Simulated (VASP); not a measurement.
# BaZrO3 (Pm-3m) in VASP: a series of runs

Runs on BaZrO3. Level: r2SCAN. Tasks: single point.

All numbers are computed with VASP 6.6.1; they aren't measurements. Logs are shortened: lines on timing, memory, paths and dates and some standing lists are left out, and cuts for length are marked.

## 1. The cell of the first run

It takes space group Pm-3m (No. 221, cubic). Conventional cell: a = 4.106 Å, b = 4.106 Å, c = 4.106 Å, α = 90.00°, β = 90.00°, γ = 90.00°. Ba (site symmetry m-3m) has 12 O at 2.90 Å and 8 Zr at 3.56 Å within 3.8 Å. Zr (site symmetry m-3m) has 6 O at 2.05 Å within 2.7 Å. Within 2.7 Å of O (site symmetry 4/mmm) lie 2 Zr at 2.05 Å.

## 2. Single point, r2SCAN (strain -2.4%)

Contents of POSCAR:

```
BaZrO3
1.0
    4.1056849517      0.0000000000      0.0000000000
    0.0000000000      4.1056849517      0.0000000000
    0.0000000000      0.0000000000      4.1056849517
Ba Zr O
1 1 3
Direct
    0.0000000000      0.0000000000      0.0000000000
    0.5000000000      0.5000000000      0.5000000000
    0.0000000000      0.5000000000      0.5000000000
    0.5000000000      0.0000000000      0.5000000000
    0.5000000000      0.5000000000      0.0000000000
```

Contents of INCAR.step1:

```
SYSTEM = BaZrO3
  ALGO = Normal
  EDIFF = 1E-4
  ENCUT = 520
  GGA = PE
  ISMEAR = 0
  LASPH = .TRUE.
  LCHARG = .FALSE.
  LREAL = .FALSE.
  LWAVE = .TRUE.
  NBANDS = 28
  NELM = 60
  PREC = Accurate
  SIGMA = 0.01
```

Contents of INCAR.step2:

```
SYSTEM = BaZrO3
  ALGO = Normal
  EDIFF = 1E-6
  ENCUT = 520
  ISIF = 2
  ISMEAR = 0
  ISTART = 1
  LASPH = .TRUE.
  LCHARG = .TRUE.
  LELF = .TRUE.
  LMIXTAU = .TRUE.
  LREAL = .FALSE.
  LVHAR = .TRUE.
  LWAVE = .FALSE.
  METAGGA = R2SCAN
  NBANDS = 28
  NELM = 60
  PREC = Accurate
  SIGMA = 0.01
```

Contents of KPOINTS:

```
k-points
0
G
  6 6 6
  0 0 0
```

Potentials or basis: VASP PAW PBE potentials, release 64 (Ba_sv, Zr_sv, O).

Started as:

```sh
$ cat potpaw_PBE.64/Ba_sv/POTCAR potpaw_PBE.64/Zr_sv/POTCAR potpaw_PBE.64/O/POTCAR > POTCAR
$ cp INCAR.step1 INCAR
$ mpirun -np 1 vasp_std > vasp.out
$ cp INCAR.step2 INCAR
$ mpirun -np 1 vasp_std > vasp.out
```

OUTCAR:

```text
SYSTEM = BaZrO3
   EDIFF = 1E-6
   ENCUT = 520
   ISIF = 2
   ISMEAR = 0
   ISTART = 1
   LASPH = .TRUE.
   LREAL = .FALSE.
   METAGGA = R2SCAN
   NELM = 60
   PREC = Accurate

 ion  position               nearest neighbor table
   1  0.000  0.000  0.000-   3 2.90   4 2.90   5 2.90   3 2.90   4 2.90   3 2.90   5 2.90   3 2.90
                             4 2.90   5 2.90   4 2.90   5 2.90   2 3.56   2 3.56   2 3.56   2 3.56
   2  0.500  0.500  0.500-   3 2.05   4 2.05   5 2.05   5 2.05   4 2.05   3 2.05   1 3.56   1 3.56
                             1 3.56   1 3.56   1 3.56   1 3.56   1 3.56   1 3.56
   3  0.000  0.500  0.500-   2 2.05   2 2.05   1 2.90   1 2.90   1 2.90   1 2.90
   4  0.500  0.000  0.500-   2 2.05   2 2.05   1 2.90   1 2.90   1 2.90   1 2.90
   5  0.500  0.500  0.000-   2 2.05   2 2.05   1 2.90   1 2.90   1 2.90   1 2.90

  LATTYP: Found a simple cubic cell.
 ALAT       =     4.1056849517

  Lattice vectors:

 A1 = (   4.1056849517,   0.0000000000,   0.0000000000)
 A2 = (   0.0000000000,   4.1056849517,   0.0000000000)
 A3 = (   0.0000000000,   0.0000000000,   4.1056849517)

Analysis of symmetry for initial positions (statically):
=====================================================================
 Subroutine PRICEL returns:
 Original cell was already a primitive cell.

 Routine SETGRP: Setting up the symmetry group for a
 simple cubic supercell.

 Subroutine GETGRP returns: Found 48 space group operations
 (whereof 48 operations were pure point group operations)
 out of a pool of 48 trial point group operations.

The static configuration has the point symmetry O_h .

Analysis of symmetry for dynamics (positions and initial velocities):
=====================================================================
 Subroutine PRICEL returns:
 Original cell was already a primitive cell.

 Routine SETGRP: Setting up the symmetry group for a
 simple cubic supercell.

 Subroutine GETGRP returns: Found 48 space group operations
 (whereof 48 operations were pure point group operations)
 out of a pool of 48 trial point group operations.

The dynamic configuration has the point symmetry O_h .

 Subroutine INISYM returns: Found 48 space group operations
 (whereof 48 operations are pure point group operations),
 and found     1 'primitive' translations

----------------------------------------------------------------------------------------

                                     Primitive cell

  volume of cell :      69.2081

  direct lattice vectors                    reciprocal lattice vectors
     4.105684952  0.000000000  0.000000000     0.243564719  0.000000000  0.000000000
     0.000000000  4.105684952  0.000000000     0.000000000  0.243564719  0.000000000
     0.000000000  0.000000000  4.105684952     0.000000000  0.000000000  0.243564719

  length of vectors
     4.105684952  4.105684952  4.105684952     0.243564719  0.243564719  0.243564719

  position of ions in fractional coordinates (direct lattice)
     0.000000000  0.000000000  0.000000000
     0.500000000  0.500000000  0.500000000
     0.000000000  0.500000000  0.500000000
     0.500000000  0.000000000  0.500000000
     0.500000000  0.500000000  0.000000000

  ion indices of the primitive-cell ions
   primitive index   ion index
                 1           1
                 2           2
                 3           3
                 4           4
                 5           5

----------------------------------------------------------------------------------------

 KPOINTS: k-points

Automatic generation of k-mesh.
 Grid dimensions read from file:
 generate k-points for:    6    6    6

 Generating k-lattice:

  Cartesian coordinates                     Fractional coordinates (reciprocal lattice)
     0.040594120  0.000000000  0.000000000     0.166666667  0.000000000  0.000000000
     0.000000000  0.040594120  0.000000000     0.000000000  0.166666667  0.000000000
     0.000000000  0.000000000  0.040594120     0.000000000  0.000000000  0.166666667

  Length of vectors
     0.040594120  0.040594120  0.040594120

  Shift w.r.t. Gamma in fractional coordinates (k-lattice)
     0.000000000  0.000000000  0.000000000

 Subroutine IBZKPT returns following result:
 ===========================================

 Found     20 irreducible k-points:

 Following reciprocal coordinates:
            Coordinates               Weight
  0.000000  0.000000  0.000000      1.000000
  0.166667  0.000000  0.000000      6.000000
  0.333333  0.000000  0.000000      6.000000
  0.500000  0.000000  0.000000      3.000000
  0.166667  0.166667  0.000000     12.000000
  0.333333  0.166667  0.000000     24.000000
[... 12 lines left out ...]
  0.500000  0.500000  0.333333      6.000000
  0.500000  0.500000  0.500000      1.000000
   k-points           NKPTS =     20   k-points in BZ     NKDIM =     20   number of bands    NBANDS=     28
   number of dos      NEDOS =    301   number of ions     NIONS =      5
   total plane-waves  NPLWV =  32768
   dimension x,y,z NGX =    32 NGY =   32 NGZ =   32
   dimension x,y,z NGXF=    64 NGYF=   64 NGZF=   64
   ions per type =               1   1   3
   NGX,Y,Z   is equivalent  to a cutoff of  12.96, 12.96, 12.96 a.u.
   NGXF,Y,Z  is equivalent  to a cutoff of  25.91, 25.91, 25.91 a.u.
 SYSTEM =  BaZrO3
   PREC   = accura    normal or accurate (medium, high low for compatibility)
   ISTART =      1    job   : 0-new  1-cont  2-samecut
   ICHARG =      0    charge: 1-file 2-atom 10-const
   ISPIN  =      1    spin polarized calculation?
   LNONCOLLINEAR =      F non collinear calculations
   LSORBIT =      F    spin-orbit coupling
   LASPH  =      T    aspherical Exc in radial PAW
   ENCUT  =  520.0 eV  38.22 Ry    6.18 a.u.   7.63  7.63  7.63*2*pi/ulx,y,z
   NELM   =     60;   NELMIN=  2; NELMDL=  0     # of ELM steps
   EDIFF  = 0.1E-05   stopping-criterion for ELM
   LREAL  =      F    real-space projection
   EDIFFG = 0.1E-04   stopping-criterion for IOM
   NSW    =      0    number of steps for IOM
   IBRION =     -1    ionic relax: 0-MD 1-quasi-New 2-CG
   NFREE  =      0    steps in history (QN), initial steepest desc. (CG)
   ISIF   =      2    stress and relaxation
   ISYM   =      2    0-nonsym 1-usesym 2-fastsym
   POTIM  = 0.5000    time-step for ionic-motion
   TEBEG  =    0.0;   TEEND  =   0.0 temperature during run
   PSTRESS=    0.0 pullay stress
   NELECT =      40.0000    total number of electrons
   NUPDOWN=      -1.0000    fix difference up-down
   EMIN   =  10.00;   EMAX   =-10.00  energy-range for DOS
   EFERMI =   0.00;   METHOD = LEGACY
   ISMEAR =     0;   SIGMA  =   0.01  broadening in eV -4-tet -1-fermi 0-gaus
   EFERMI_NEDOS =   21; number of points for ismear=-14 and -15
   IALGO  =     38    algorithm
   IMIX   =      4    mixing-type and parameters
     AMIX     =   0.40;   BMIX     =  1.00
     AMIX_MAG =   1.60;   BMIX_MAG =  1.00
  volume/ion in A,a.u.               =      13.84        93.41
  Fermi-wavevector in a.u.,A,eV,Ry     =   1.363670  2.576962 25.301329  1.859595
  Thomas-Fermi vector in A             =   2.490052
   LORBIT       =      0    0 simple, 1 ext, 2 COOP (PROOUT), +10 PAW based schemes
   METAGGA = R2SCAN    functional components
   LHFCALC =     F    Hartree Fock is set to
   AEXX    =    0.0000 exact exchange contribution
   IVDW    =     0    specifies the selected vdW correction
   LEPSILON=     F    determine dielectric tensor
   LRPA    =     F    only Hartree local field effects (RPA)
 non-spin polarized calculation
 Gauss-broadening in eV      SIGMA  =   0.01
  energy-cutoff  :      520.00
  volume of cell :       69.21
 maximum number of plane-waves:      1888
 NGX is ok and might be reduce to    32
   NGX = 15   NGY = 15   NGZ = 15

 number of electron      40.0000022 magnetization

 Free energy of the ion-electron system (eV)
  ---------------------------------------------------
  ext. energy  EPLUGINS =         0.00000000
  ---------------------------------------------------
  free energy    TOTEN  =       -84.85490868 eV

  energy without entropy =      -84.85490868  energy(sigma->0) =      -84.85490868

 E-fermi :   4.0219     XC(G=0): -11.7320

 val. band max:        3.9376883532   @ k =   0.5000   0.5000   0.5000
 cond. band min:       7.7861533871   @ k =   0.0000   0.0000   0.0000
 fundamental gap:      3.8484650338
 Fermi energy:         4.0218652863

 k-point     1 :       0.0000    0.0000    0.0000
  band No.  band energies     occupation
      1     -44.1632      2.00000
      2     -21.8767      2.00000
      3     -21.7012      2.00000
      4     -21.7012      2.00000
      5     -21.7012      2.00000
      6     -13.4989      2.00000
[... 20 lines left out ...]
     27      12.6138      0.00000
     28      12.6138      0.00000

 k-point     2 :       0.1667    0.0000    0.0000
  band No.  band energies     occupation
      1     -44.1618      2.00000
      2     -21.9899      2.00000
      3     -21.6987      2.00000
      4     -21.6987      2.00000
      5     -21.6658      2.00000
      6     -13.5339      2.00000
[... 20 lines left out ...]
     27      12.6174      0.00000
     28      13.1307      0.00000

 k-point     3 :       0.3333    0.0000    0.0000
  band No.  band energies     occupation
      1     -44.1590      2.00000
      2     -22.1832      2.00000
      3     -21.6937      2.00000
      4     -21.6937      2.00000
      5     -21.6156      2.00000
      6     -13.6818      2.00000
[... 20 lines left out ...]
     27      12.6204      0.00000
     28      13.3189      0.00000

 k-point     4 :       0.5000    0.0000    0.0000
  band No.  band energies     occupation
      1     -44.1577      2.00000
      2     -22.2720      2.00000
      3     -21.6913      2.00000
      4     -21.6913      2.00000
      5     -21.5930      2.00000
      6     -13.7581      2.00000
[... 454 lines left out ...]
     27      13.1935      0.00000
     28      13.9123      0.00000

 k-point    19 :       0.5000    0.5000    0.3333
  band No.  band energies     occupation
      1     -44.1482      2.00000
      2     -22.0699      2.00000
      3     -22.0699      2.00000
      4     -21.9762      2.00000
      5     -21.7036      2.00000
      6     -12.4193      2.00000
[... 20 lines left out ...]
     27      13.4708      0.00000
     28      14.2443      0.00000

 k-point    20 :       0.5000    0.5000    0.5000
  band No.  band energies     occupation
      1     -44.1468      2.00000
      2     -22.0663      2.00000
      3     -22.0663      2.00000
      4     -22.0663      2.00000
      5     -21.6913      2.00000
      6     -12.0522      2.00000
[... 20 lines left out ...]
     27      14.1040      0.00000
     28      14.1040      0.00000

------------------------ aborting loop because EDIFF is reached ----------------------------------------

  FORCE on cell =-STRESS in cart. coord.  units (eV):
  Direction    XX          YY          ZZ          XY          YZ          ZX
  --------------------------------------------------------------------------------------
  -------------------------------------------------------------------------------------
  Total        6.5217779      6.5217779      6.5217779     -0.0000000     -0.0000000      0.0000000
  in kB      150.9801060    150.9801060    150.9801060     -0.0000000     -0.0000000      0.0000000
  external PRESSURE =     150.9801060 kB  Pullay stress =       0.0000000 kB

 VOLUME and BASIS-vectors are now :
 -----------------------------------------------------------------------------
  energy-cutoff  :      520.00
  volume of cell :       69.21
      direct lattice vectors                 reciprocal lattice vectors
     4.105684952  0.000000000  0.000000000     0.243564719  0.000000000  0.000000000
     0.000000000  4.105684952  0.000000000     0.000000000  0.243564719  0.000000000
     0.000000000  0.000000000  4.105684952     0.000000000  0.000000000  0.243564719

 POSITION                                       TOTAL-FORCE (eV/Angst)
 -----------------------------------------------------------------------------------
      0.00000      0.00000      0.00000         0.000000      0.000000      0.000000
      2.05284      2.05284      2.05284         0.000000      0.000000      0.000000
      0.00000      2.05284      2.05284         0.000000      0.000000      0.000000
      2.05284      0.00000      2.05284         0.000000      0.000000      0.000000
      2.05284      2.05284      0.00000         0.000000      0.000000      0.000000
 -----------------------------------------------------------------------------------
    total drift:                                0.000000     -0.000000     -0.000000

  FREE ENERGIE OF THE ION-ELECTRON SYSTEM (eV)
  ---------------------------------------------------
  free  energy   TOTEN  =       -84.8549086835 eV

  energy  without entropy=      -84.8549086835  energy(sigma->0) =      -84.85490868
```

It took 62 s on 1 thread of Intel Xeon Platinum 8488C (Sapphire Rapids), shared host; peak memory 0.21 GiB.

Results:

```
Free energy            : -84.8549 eV
Pressure               : 15.1 GPa
Band gap on the k mesh : 3.85 eV (least direct gap 4.01 eV)
```

Caveat: the cell differs from its parent crystal (strain -2.4%); the cell stands under pressure; the PAW data sets were made with another functional, which shifts forces and pressure a little; spin-orbit coupling is left out, which moves the levels of the heavy elements. A k mesh can miss the band edges.

## 3. Single point, r2SCAN

This run uses another cell than the first one, of 14.87 Å³/atom.

POSCAR: that of step 2 with these lines changed.

```diff
@@ -2,5 +2,5 @@
 1.0
-    4.1056849517      0.0000000000      0.0000000000
-    0.0000000000      4.1056849517      0.0000000000
-    0.0000000000      0.0000000000      4.1056849517
+    4.2053517891      0.0000000000      0.0000000000
+    0.0000000000      4.2053517891      0.0000000000
+    0.0000000000      0.0000000000      4.2053517891
 Ba Zr O
```

Contents of INCAR.step1:

```
SYSTEM = BaZrO3
  PREC = Accurate
  ENCUT = 520
  ISMEAR = 0
  SIGMA = 0.01
  LREAL = .FALSE.
  LASPH = .TRUE.
  NELM = 80
  NBANDS = 28
  GGA = PE
  ALGO = Normal
  EDIFF = 1E-4
  LWAVE = .TRUE.
  LCHARG = .FALSE.
```

Contents of INCAR.step2:

```
SYSTEM = BaZrO3
  PREC = Accurate
  ENCUT = 520
  EDIFF = 1E-6
  ISMEAR = 0
  SIGMA = 0.01
  LREAL = .FALSE.
  LASPH = .TRUE.
  NELM = 80
  ALGO = Normal
  ISIF = 2
  LWAVE = .FALSE.
  LCHARG = .FALSE.
  METAGGA = R2SCAN
  LMIXTAU = .TRUE.
  NBANDS = 28
  ISTART = 1
```

Contents of KPOINTS:

```
regular mesh
0
G
  6 6 6
  0 0 0
```

Potentials or basis: VASP PAW PBE potentials, release 64 (Ba_sv, Zr_sv, O).

Started as:

```sh
$ cat potpaw_PBE.64/Ba_sv/POTCAR potpaw_PBE.64/Zr_sv/POTCAR potpaw_PBE.64/O/POTCAR > POTCAR
$ cp INCAR.step1 INCAR
$ mpirun -np 1 vasp_std > vasp.out
$ cp INCAR.step2 INCAR
$ mpirun -np 1 vasp_std > vasp.out
```

OUTCAR:

```text
SYSTEM = BaZrO3
   PREC = Accurate
   ENCUT = 520
   EDIFF = 1E-6
   ISMEAR = 0
   LREAL = .FALSE.
   LASPH = .TRUE.
   NELM = 80
   ISIF = 2
   METAGGA = R2SCAN
   ISTART = 1

 ion  position               nearest neighbor table
   1  0.000  0.000  0.000-   3 2.97   4 2.97   5 2.97   3 2.97   4 2.97   3 2.97   5 2.97   3 2.97
                             4 2.97   5 2.97   4 2.97   5 2.97   2 3.64   2 3.64   2 3.64   2 3.64
   2  0.500  0.500  0.500-   3 2.10   4 2.10   5 2.10   5 2.10   4 2.10   3 2.10   1 3.64   1 3.64
                             1 3.64   1 3.64   1 3.64   1 3.64   1 3.64   1 3.64
   3  0.000  0.500  0.500-   2 2.10   2 2.10   1 2.97   1 2.97   1 2.97   1 2.97
   4  0.500  0.000  0.500-   2 2.10   2 2.10   1 2.97   1 2.97   1 2.97   1 2.97
   5  0.500  0.500  0.000-   2 2.10   2 2.10   1 2.97   1 2.97   1 2.97   1 2.97

  LATTYP: Found a simple cubic cell.
 ALAT       =     4.2053517891

  Lattice vectors:

 A1 = (   4.2053517891,   0.0000000000,   0.0000000000)
 A2 = (   0.0000000000,   4.2053517891,   0.0000000000)
 A3 = (   0.0000000000,   0.0000000000,   4.2053517891)

Analysis of symmetry for initial positions (statically):
[... 178 lines left out ...]
 cond. band min:       7.0921847827   @ k =   0.0000   0.0000   0.0000
 fundamental gap:      3.6782242678
 Fermi energy:         3.5558360983

 k-point     1 :       0.0000    0.0000    0.0000
  band No.  band energies     occupation
      1     -45.1616      2.00000
      2     -22.6149      2.00000
      3     -22.5912      2.00000
      4     -22.5912      2.00000
      5     -22.5912      2.00000
      6     -13.9117      2.00000
[... 609 lines left out ...]
     27      13.0914      0.00000
     28      13.0914      0.00000

------------------------ aborting loop because EDIFF is reached ----------------------------------------

  FORCE on cell =-STRESS in cart. coord.  units (eV):
  Direction    XX          YY          ZZ          XY          YZ          ZX
  --------------------------------------------------------------------------------------
  -------------------------------------------------------------------------------------
  Total        0.4598631      0.4598631      0.4598631     -0.0000000      0.0000000     -0.0000000
  in kB        9.9067710      9.9067710      9.9067710     -0.0000000      0.0000000     -0.0000000
  external PRESSURE =       9.9067710 kB  Pullay stress =       0.0000000 kB

 VOLUME and BASIS-vectors are now :
 -----------------------------------------------------------------------------
  energy-cutoff  :      520.00
  volume of cell :       74.37
      direct lattice vectors                 reciprocal lattice vectors
     4.205351789  0.000000000  0.000000000     0.237792235  0.000000000  0.000000000
     0.000000000  4.205351789  0.000000000     0.000000000  0.237792235  0.000000000
     0.000000000  0.000000000  4.205351789     0.000000000  0.000000000  0.237792235

 POSITION                                       TOTAL-FORCE (eV/Angst)
 -----------------------------------------------------------------------------------
      0.00000      0.00000      0.00000         0.000000      0.000000      0.000000
      2.10268      2.10268      2.10268         0.000000      0.000000      0.000000
      0.00000      2.10268      2.10268         0.000000      0.000000      0.000000
      2.10268      0.00000      2.10268         0.000000      0.000000      0.000000
      2.10268      2.10268      0.00000         0.000000      0.000000      0.000000
 -----------------------------------------------------------------------------------
    total drift:                                0.000000     -0.000000     -0.000000

  FREE ENERGIE OF THE ION-ELECTRON SYSTEM (eV)
  ---------------------------------------------------
  free  energy   TOTEN  =       -85.1057307278 eV

  energy  without entropy=      -85.1057307278  energy(sigma->0) =      -85.10573073
```

OUTCAR.step1:

```text
SYSTEM = BaZrO3
   PREC = Accurate
   ENCUT = 520
   ISMEAR = 0
   LREAL = .FALSE.
   LASPH = .TRUE.
[... 848 lines left out ...]
      0.00000      2.10268      2.10268         0.000000      0.000000      0.000000
      2.10268      0.00000      2.10268         0.000000      0.000000      0.000000
      2.10268      2.10268      0.00000         0.000000      0.000000      0.000000
 -----------------------------------------------------------------------------------
    total drift:                                0.000000     -0.000000     -0.000000

  FREE ENERGIE OF THE ION-ELECTRON SYSTEM (eV)
  ---------------------------------------------------
  free  energy   TOTEN  =       -41.7066240994 eV

  energy  without entropy=      -41.7066240994  energy(sigma->0) =      -41.70662410
```

It took 63 s on 1 thread of Intel Xeon Platinum 8488C (Sapphire Rapids), shared host; peak memory 0.21 GiB.

Results:

```
Free energy            : -85.1057 eV
Pressure               : 1.0 GPa
Band gap on the k mesh : 3.68 eV (least direct gap 3.93 eV)
```

Caveat: the PAW data sets were made with another functional, which shifts forces and pressure a little; spin-orbit coupling is left out, which moves the levels of the heavy elements. r2SCAN opens gaps a little over a GGA but as a rule still falls short of measured ones.
